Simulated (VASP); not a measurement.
# BP in VASP: further runs

Runs on BP. Level: r2SCAN. Tasks: single point.

Everything below comes from runs of VASP 6.6.1. Logs are shortened: lines on timing, memory, paths and dates and some standing lists are left out, and cuts for length are marked.

## Step 1: The cell of the first run

It takes space group I-4m2 (No. 119, tetragonal). Conventional cell: a = 3.208 Å, b = 3.208 Å, c = 4.514 Å, α = 90.00°, β = 90.00°, γ = 90.00°. Within 2.6 Å of B (site symmetry -4m2) lie 4 P at 1.96 Å. Within 2.6 Å of P (site symmetry -4m2) lie 4 B at 1.96 Å.

## Step 2: Single point, r2SCAN (z stretched by -0.5 %, x and y held)

POSCAR

```
BP
1.0
    0.0000000000      2.2682576044      2.2569163164
    2.2682576044      0.0000000000      2.2569163164
    2.2682576044      2.2682576044      0.0000000000
B P
1 1
Direct
    0.0000000000      0.0000000000      0.0000000000
    0.7500000000      0.7500000000      0.7500000000
```

INCAR.step1

```
SYSTEM = BP
  ALGO = Normal
  EDIFF = 1E-5
  ENCUT = 550
  GGA = PE
  GGA_COMPAT = .False.
  ISMEAR = 0
  LASPH = .True.
  LCHARG = .False.
  LREAL = .False.
  LWAVE = .True.
  NBANDS = 11
  NELM = 120
  PREC = Accurate
  SIGMA = 0.01
```

INCAR.step2

```
SYSTEM = BP
  ALGO = Normal
  EDIFF = 1E-6
  ENCUT = 550
  GGA_COMPAT = .False.
  ISIF = 2
  ISMEAR = 0
  ISTART = 1
  LASPH = .True.
  LCHARG = .True.
  LELF = .True.
  LMIXTAU = .True.
  LREAL = .False.
  LVHAR = .True.
  LWAVE = .False.
  METAGGA = R2SCAN
  NBANDS = 11
  NELM = 120
  PREC = Accurate
  SIGMA = 0.01
```

KPOINTS

```
k-points
0
Gamma
  8 8 8
  0 0 0
```

Potentials or basis: VASP PAW PBE potentials, release 64 (B, P).

On the command line:

```
$ cat potpaw_PBE.64/B/POTCAR potpaw_PBE.64/P/POTCAR > POTCAR
$ cp INCAR.step1 INCAR
$ mpirun -np 1 vasp_std > vasp.out
$ cp INCAR.step2 INCAR
$ mpirun -np 1 vasp_std > vasp.out
```

OUTCAR:

```text
SYSTEM = BP
   EDIFF = 1E-6
   ENCUT = 550
   ISIF = 2
   ISMEAR = 0
   ISTART = 1
   LASPH = .True.
   LREAL = .False.
   METAGGA = R2SCAN
   NELM = 120
   PREC = Accurate

 ion  position               nearest neighbor table
   1  0.000  0.000  0.000-   2 1.96   2 1.96   2 1.96   2 1.96
   2  0.750  0.750  0.750-   1 1.96   1 1.96   1 1.96   1 1.96

  LATTYP: Found a body centered tetragonal cell.
 ALAT       =     3.2078006671
 C/A-ratio  =     1.4071424946

  Lattice vectors:

 A1 = (   0.0000000000,  -2.2682576044,  -2.2569163164)
 A2 = (   0.0000000000,   2.2682576044,  -2.2569163164)
 A3 = (   2.2682576044,   0.0000000000,   2.2569163164)

Analysis of symmetry for initial positions (statically):
=====================================================================
 Subroutine PRICEL returns:
 Original cell was already a primitive cell.

 Routine SETGRP: Setting up the symmetry group for a
 body centered tetragonal supercell.

 Subroutine GETGRP returns: Found  8 space group operations
 (whereof  8 operations were pure point group operations)
 out of a pool of 16 trial point group operations.

The static configuration has the point symmetry D_2d.

Analysis of symmetry for dynamics (positions and initial velocities):
=====================================================================
 Subroutine PRICEL returns:
 Original cell was already a primitive cell.

 Routine SETGRP: Setting up the symmetry group for a
 body centered tetragonal supercell.

 Subroutine GETGRP returns: Found  8 space group operations
 (whereof  8 operations were pure point group operations)
 out of a pool of 16 trial point group operations.

The dynamic configuration has the point symmetry D_2d.

 Subroutine INISYM returns: Found  8 space group operations
 (whereof  8 operations are pure point group operations),
 and found     1 'primitive' translations

----------------------------------------------------------------------------------------

                                     Primitive cell

  volume of cell :      23.2236

  direct lattice vectors                    reciprocal lattice vectors
     0.000000000  2.268257604  2.256916316    -0.220433516  0.220433516  0.221541223
     2.268257604  0.000000000  2.256916316     0.220433516 -0.220433516  0.221541223
     2.268257604  2.268257604  0.000000000     0.220433516  0.220433516 -0.221541223

  length of vectors
     3.199791215  3.199791215  3.207800667     0.382442654  0.382442654  0.382442654

  position of ions in fractional coordinates (direct lattice)
     0.000000000  0.000000000  0.000000000
     0.750000000  0.750000000  0.750000000

  ion indices of the primitive-cell ions
   primitive index   ion index
                 1           1
                 2           2

----------------------------------------------------------------------------------------

 KPOINTS: k-points

Automatic generation of k-mesh.
 Grid dimensions read from file:
 generate k-points for:    8    8    8

 Generating k-lattice:

  Cartesian coordinates                     Fractional coordinates (reciprocal lattice)
    -0.027554190  0.027554190  0.027692653     0.125000000  0.000000000  0.000000000
     0.027554190 -0.027554190  0.027692653     0.000000000  0.125000000  0.000000000
     0.027554190  0.027554190 -0.027692653     0.000000000  0.000000000  0.125000000

  Length of vectors
     0.047805332  0.047805332  0.047805332

  Shift w.r.t. Gamma in fractional coordinates (k-lattice)
     0.000000000  0.000000000  0.000000000

 Subroutine IBZKPT returns following result:
 ===========================================

 Found     59 irreducible k-points:

 Following reciprocal coordinates:
            Coordinates               Weight
  0.000000  0.000000  0.000000      1.000000
  0.125000  0.000000  0.000000      8.000000
  0.250000  0.000000  0.000000      8.000000
  0.375000 -0.000000  0.000000      8.000000
  0.500000  0.000000  0.000000      4.000000
  0.125000  0.125000  0.000000      2.000000
[... 16 lines left out ...]
  0.250000  0.000000  0.125000     16.000000
  0.375000  0.000000  0.125000     16.000000
 [... further k-points ...]
   k-points           NKPTS =     59   k-points in BZ     NKDIM =     59   number of bands    NBANDS=     11
   number of dos      NEDOS =    301   number of ions     NIONS =      2
   total plane-waves  NPLWV =  16128
   dimension x,y,z NGX =    24 NGY =   24 NGZ =   28
   dimension x,y,z NGXF=    48 NGYF=   48 NGZF=   56
   ions per type =               1   1
   NGX,Y,Z   is equivalent  to a cutoff of  12.47, 12.47, 14.51 a.u.
   NGXF,Y,Z  is equivalent  to a cutoff of  24.94, 24.94, 29.02 a.u.
 SYSTEM =  BP
   PREC   = accura    normal or accurate (medium, high low for compatibility)
   ISTART =      1    job   : 0-new  1-cont  2-samecut
   ICHARG =      0    charge: 1-file 2-atom 10-const
   ISPIN  =      1    spin polarized calculation?
   LNONCOLLINEAR =      F non collinear calculations
   LSORBIT =      F    spin-orbit coupling
   LASPH  =      T    aspherical Exc in radial PAW
   ENCUT  =  550.0 eV  40.42 Ry    6.36 a.u.   6.12  6.12  6.13*2*pi/ulx,y,z
   NELM   =    120;   NELMIN=  2; NELMDL=  0     # of ELM steps
   EDIFF  = 0.1E-05   stopping-criterion for ELM
   LREAL  =      F    real-space projection
   EDIFFG = 0.1E-04   stopping-criterion for IOM
   NSW    =      0    number of steps for IOM
   IBRION =     -1    ionic relax: 0-MD 1-quasi-New 2-CG
   NFREE  =      0    steps in history (QN), initial steepest desc. (CG)
   ISIF   =      2    stress and relaxation
   ISYM   =      2    0-nonsym 1-usesym 2-fastsym
   POTIM  = 0.5000    time-step for ionic-motion
   TEBEG  =    0.0;   TEEND  =   0.0 temperature during run
   PSTRESS=    0.0 pullay stress
   NELECT =       8.0000    total number of electrons
   NUPDOWN=      -1.0000    fix difference up-down
   EMIN   =  10.00;   EMAX   =-10.00  energy-range for DOS
   EFERMI =   0.00;   METHOD = LEGACY
   ISMEAR =     0;   SIGMA  =   0.01  broadening in eV -4-tet -1-fermi 0-gaus
   EFERMI_NEDOS =   21; number of points for ismear=-14 and -15
   IALGO  =     38    algorithm
   IMIX   =      4    mixing-type and parameters
     AMIX     =   0.40;   BMIX     =  1.00
     AMIX_MAG =   1.60;   BMIX_MAG =  1.00
  volume/ion in A,a.u.               =      11.61        78.36
  Fermi-wavevector in a.u.,A,eV,Ry     =   1.147611  2.168671 17.919027  1.317011
  Thomas-Fermi vector in A             =   2.284290
   LORBIT       =      0    0 simple, 1 ext, 2 COOP (PROOUT), +10 PAW based schemes
   METAGGA = R2SCAN    functional components
   LHFCALC =     F    Hartree Fock is set to
   AEXX    =    0.0000 exact exchange contribution
   IVDW    =     0    specifies the selected vdW correction
   LEPSILON=     F    determine dielectric tensor
   LRPA    =     F    only Hartree local field effects (RPA)
 non-spin polarized calculation
 Gauss-broadening in eV      SIGMA  =   0.01
  energy-cutoff  :      550.00
  volume of cell :       23.22
 maximum number of plane-waves:       692
   NGX = 13   NGY = 13   NGZ = 13

 number of electron       8.0000000 magnetization

 Free energy of the ion-electron system (eV)
  ---------------------------------------------------
  ext. energy  EPLUGINS =         0.00000000
  ---------------------------------------------------
  free energy    TOTEN  =       -17.31015609 eV

  energy without entropy =      -17.31015609  energy(sigma->0) =      -17.31015609

 E-fermi :   7.6422     XC(G=0): -11.5276

 val. band max:        7.4958156731   @ k =   0.0000   0.0000   0.0000
 cond. band min:       8.8856260038   @ k =   0.3750   0.3750   0.0000
 fundamental gap:      1.3898103307
 Fermi energy:         7.6421860397

 k-point     1 :       0.0000    0.0000    0.0000
  band No.  band energies     occupation
      1      -8.8536      2.00000
      2       7.4436      2.00000
      3       7.4436      2.00000
      4       7.4958      2.00000
      5      11.0901      0.00000
      6      11.1210      0.00000
      7      11.1210      0.00000
      8      15.5678      0.00000
      9      19.9105      0.00000
     10      20.0552      0.00000
     11      20.1933      0.00000

 k-point     2 :       0.1250    0.0000    0.0000
  band No.  band energies     occupation
      1      -8.5568      2.00000
      2       5.5025      2.00000
      3       6.9856      2.00000
      4       7.0262      2.00000
      5      11.7042      0.00000
      6      11.7516      0.00000
      7      11.7570      0.00000
      8      16.3796      0.00000
      9      19.1696      0.00000
     10      19.2727      0.00000
     11      20.7811      0.00000

 k-point     3 :       0.2500    0.0000    0.0000
  band No.  band energies     occupation
      1      -7.6859      2.00000
      2       2.3436      2.00000
      3       6.2455      2.00000
      4       6.2984      2.00000
      5      11.8453      0.00000
      6      12.5568      0.00000
      7      12.5736      0.00000
      8      17.9071      0.00000
      9      18.9729      0.00000
     10      19.0051      0.00000
     11      21.4457      0.00000

 k-point     4 :       0.3750   -0.0000    0.0000
  band No.  band energies     occupation
      1      -6.3521      2.00000
      2      -0.5353      2.00000
      3       5.7310      2.00000
      4       5.7949      2.00000
      5      11.7018      0.00000
      6      12.5902      0.00000
      7      12.6386      0.00000
      8      18.4615      0.00000
      9      20.7764      0.00000
     10      20.8140      0.00000
     11      22.2972      0.00000
[... 239 lines left out ...]
 k-point    22 :       0.1250    0.0000    0.1250
  band No.  band energies     occupation
      1      -8.4587      2.00000
      2       6.1986      2.00000
      3       6.2064      2.00000
      4       6.2397      2.00000
      5      10.5013      0.00000
      6      12.7768      0.00000
      7      12.8397      0.00000
      8      15.7137      0.00000
      9      18.4251      0.00000
     10      20.5892      0.00000
     11      21.1459      0.00000

 k-point    23 :       0.2500    0.0000    0.1250
  band No.  band energies     occupation
      1      -7.7779      2.00000
      2       3.4511      2.00000
      3       5.4398      2.00000
      4       5.8411      2.00000
      5      10.8261      0.00000
      6      13.5413      0.00000
      7      13.9591      0.00000
      8      15.0645      0.00000
      9      19.5054      0.00000
     10      20.6322      0.00000
     11      22.4075      0.00000

 k-point    24 :       0.3750    0.0000    0.1250
  band No.  band energies     occupation
      1      -6.5791      2.00000
      2       0.5172      2.00000
      3       4.9943      2.00000
      4       5.0394      2.00000
      5      11.3083      0.00000
      6      13.5516      0.00000
      7      14.0897      0.00000
      8      15.9483      0.00000
      9      20.7599      0.00000
     10      21.9132      0.00000
     11      22.9313      0.00000

 [... further k-points ...]

------------------------ aborting loop because EDIFF is reached ----------------------------------------

  FORCE on cell =-STRESS in cart. coord.  units (eV):
  Direction    XX          YY          ZZ          XY          YZ          ZX
  --------------------------------------------------------------------------------------
  -------------------------------------------------------------------------------------
  Total       -0.0184125     -0.0184125      0.1909864      0.0000000      0.0000000      0.0000000
  in kB       -1.2702643     -1.2702643     13.1759760      0.0000000      0.0000000      0.0000000
  external PRESSURE =       3.5451491 kB  Pullay stress =       0.0000000 kB

 VOLUME and BASIS-vectors are now :
 -----------------------------------------------------------------------------
  energy-cutoff  :      550.00
  volume of cell :       23.22
      direct lattice vectors                 reciprocal lattice vectors
     0.000000000  2.268257604  2.256916316    -0.220433516  0.220433516  0.221541223
     2.268257604  0.000000000  2.256916316     0.220433516 -0.220433516  0.221541223
     2.268257604  2.268257604  0.000000000     0.220433516  0.220433516 -0.221541223

 POSITION                                       TOTAL-FORCE (eV/Angst)
 -----------------------------------------------------------------------------------
      0.00000      0.00000      0.00000         0.000000      0.000000     -0.000000
      3.40239      3.40239      3.38537         0.000000      0.000000      0.000000
 -----------------------------------------------------------------------------------
    total drift:                                0.000004      0.000004      0.000057

  FREE ENERGIE OF THE ION-ELECTRON SYSTEM (eV)
  ---------------------------------------------------
  free  energy   TOTEN  =       -17.3101560928 eV

  energy  without entropy=      -17.3101560928  energy(sigma->0) =      -17.31015609
```

It took 24 s on 1 thread of Intel Xeon (Emerald Rapids), shared host; peak memory 0.15 GiB.

What came out:

| Quantity | Value |
| --- | --- |
| Free energy | -17.3102 eV |
| Pressure | 0.4 GPa |
| Band gap on the k mesh | 1.39 eV (least direct gap 3.59 eV) |

Stress tensor (GPa, compression positive):
```
-0.13  0.00  0.00
 0.00 -0.13  0.00
 0.00  0.00  1.32
```

Caveat: the cell differs from its parent crystal (z stretched by -0.5 %, x and y held); the PAW data sets were made with another functional, which shifts forces and pressure a little.

(Part 1 of 2 ends here.)
